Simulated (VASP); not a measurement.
Here is a VASP 6.6.1 calculation.

Contents of INCAR:

```
SYSTEM = Mg
ALGO     = Fast           ! electronic algorithm
EDIFF    = 1E-6           ! SCF threshold, eV
ENCUT    = 520            ! plane-wave cutoff, eV
GGA      = PS             ! functional
ISIF     = 2              ! what is computed and relaxed
ISMEAR   = -1             ! smearing method
LASPH    = .True.         ! aspherical terms in the spheres
LCHARG   = .False.        ! write CHGCAR
LREAL    = .False.        ! projectors in reciprocal space
LWAVE    = .False.        ! write WAVECAR
NBANDS   = 12             ! bands
NELM     = 100            ! most SCF steps
PREC     = Accurate       ! precision mode
SIGMA    = 0.05           ! smearing width, eV
```

The input KPOINTS:

```
k-points
0
Gamma
  10 10 3
  0 0 0
```

POSCAR

```
Mg
1.0
    3.1768261656      0.0000000000      0.0000000000
   -1.5884130828      2.7512121628      0.0000000000
    0.0000000000      0.0000000000     10.3188620100
Mg
4
Direct
    0.6626000000      0.3256080000      0.7473920000
   -0.0059090000     -0.0164410000      0.5014690000
    0.3241570000      0.6757900000      0.2561080000
   -0.0182520000     -0.0028680000      0.0003590000
```

Potentials or basis: VASP PAW PBE potentials, release 64 (Mg).

Run with:

```bash
$ cat potpaw_PBE.64/Mg/POTCAR > POTCAR
$ mpirun -np 1 vasp_std > vasp.out
```

Q: What does it give for the pressure?

A: 0.2 GPa.

Q: Predict the largest force.

A: 0.177 eV/Å.

Q: What does it give for the band gap on the k mesh?

A: Zero (bands 4 and 5 overlap by 1.88 eV).

Stress tensor (GPa, compression positive):
```
-0.06 -0.07 -0.02
-0.07 -0.21  0.01
-0.02  0.01  0.76
```

Caveat: the cell differs from its parent crystal (atoms moved at random); the PAW data sets were made with another functional, which shifts forces and pressure a little.

The PBEsol single point behind this (4 atoms in its input) took 76 s on one MPI rank of AMD EPYC 7R13 (Zen 3). The host was shared, so the time is rough.
